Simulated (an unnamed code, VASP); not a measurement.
One calculation of La2Pb, two programs

```
La Pb
1.0
     4.04933    0.00000    0.00000
    -2.02466    3.50682    0.00000
     0.00000    0.00000    6.87519
La Pb
2 1
Direct
  0.33333 0.66667 0.25776
  0.66667 0.33333 0.74224
  0.00000 0.00000 0.50000
```

Alike in both runs: task relaxation of cell and atoms; functional PBE; k mesh 6 × 6 × 4; occupations gaussian, width 0.1 eV; no spin polarisation.

|  | VASP | unnamed code |
| --- | --- | --- |
| version | VASP 6.6.1 | unnamed code |
| potentials or method | VASP PAW PBE potentials, release 64 (La, Pb_d) | scalar-relativistic, plane waves, PAW |
| plane-wave cutoff (eV) | 600 | 420 |
| valence electrons in the cell | 36 | 36 |

The unnamed code gave:

* gap on the k mesh at the Fermi level, each at its own relaxed structure (eV): none
* relaxed volume (Å³/atom): 39.53
* relaxed length of the cell vector where the two differ most in proportion (Å): 6.924

Task: Which values does VASP return?

Result: gap on the k mesh at the Fermi level, each at its own relaxed structure (eV): none; relaxed volume (Å³/atom): 39.49; relaxed length of the cell vector where the two differ most in proportion (Å): 6.761.

A gap of «none» marks a metal or a gap that the smearing closes.

Neither program's run includes spin-orbit coupling. Noted on VASP's run: the volume moved by over 15 %.

Cost of the runs:

- unnamed code: 54 s of wall time on 1 thread of an Arm Neoverse N1, started by `dft run input.yaml --threads 1 --pin off --max-ram 2560MiB --backend cpu --events-out ev --progress --plain --runs-dir out`.

Each time is that of a single run on a host shared with other jobs, which can slow it. The unnamed code's time covers its whole relaxation, of 6 steps. The unnamed code was a development build.
